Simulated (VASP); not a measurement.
Set up this calculation in VASP 6.6.1, as the native input.

```
Task                   : single point
Functional             : PBE
Potentials or basis    : VASP PAW PBE potentials, release 64 (Sn_d, H)
Cutoff                 : 520 eV
k mesh                 : 6 × 6 × 2
Occupations            : gaussian, width 0.1 eV
Spin                   : no spin polarisation
Dipole correction      : no
Further INCAR settings : ALGO = Normal; EDIFF = 1e-06; NBANDS = 30
```

The structure of Sn3H lies in POSCAR:

```
Sn3H
1.0
    3.3561860820      0.0000000000      0.0000000000
   -1.6780930410      2.9065424069      0.0000000000
    0.0000000000      0.0000000000      8.9798155274
Sn H
3 1
Direct
    0.0000000000      0.0000000000      0.0000000000
    0.6666666667      0.3333333333      0.6721536599
    0.6666666667      0.3333333333      0.3278463401
    0.0000000000      0.0000000000      0.5000000000
```

The cell was generated, and may not be a known phase.

One way to write it, as run:

INCAR

```
SYSTEM = Sn3H
PREC = Accurate ; ENCUT = 520
EDIFF = 1E-6 ; ISMEAR = 0
SIGMA = 0.1 ; LREAL = .FALSE.
LASPH = .TRUE. ; NELM = 100
ALGO = Normal ; ISIF = 2
LWAVE = .FALSE. ; LCHARG = .FALSE.
GGA = PE ; NBANDS = 30
```

KPOINTS

```
regular mesh
0
G
  6 6 2
  0 0 0
```

Potentials or basis: VASP PAW PBE potentials, release 64 (Sn_d, H).

The run is started by

```sh
$ cat potpaw_PBE.64/Sn_d/POTCAR potpaw_PBE.64/H/POTCAR > POTCAR
$ mpirun -np 1 vasp_std > vasp.out
```

Results of the run:

* Pressure: -0.1 GPa
* Band gap on the k mesh: zero (an odd number of electrons rules out a gap without spin polarisation)

Caveat: the k points lie up to 0.36 Å⁻¹ apart, too coarse for converged energies and pressures of a metal; spin-orbit coupling is left out, which moves the levels of the heavy elements.

It took 15 s on 1 thread of Intel(R) Xeon(R) 6975P-C (Granite Rapids), on a shared host, peak memory 0.22 GiB.
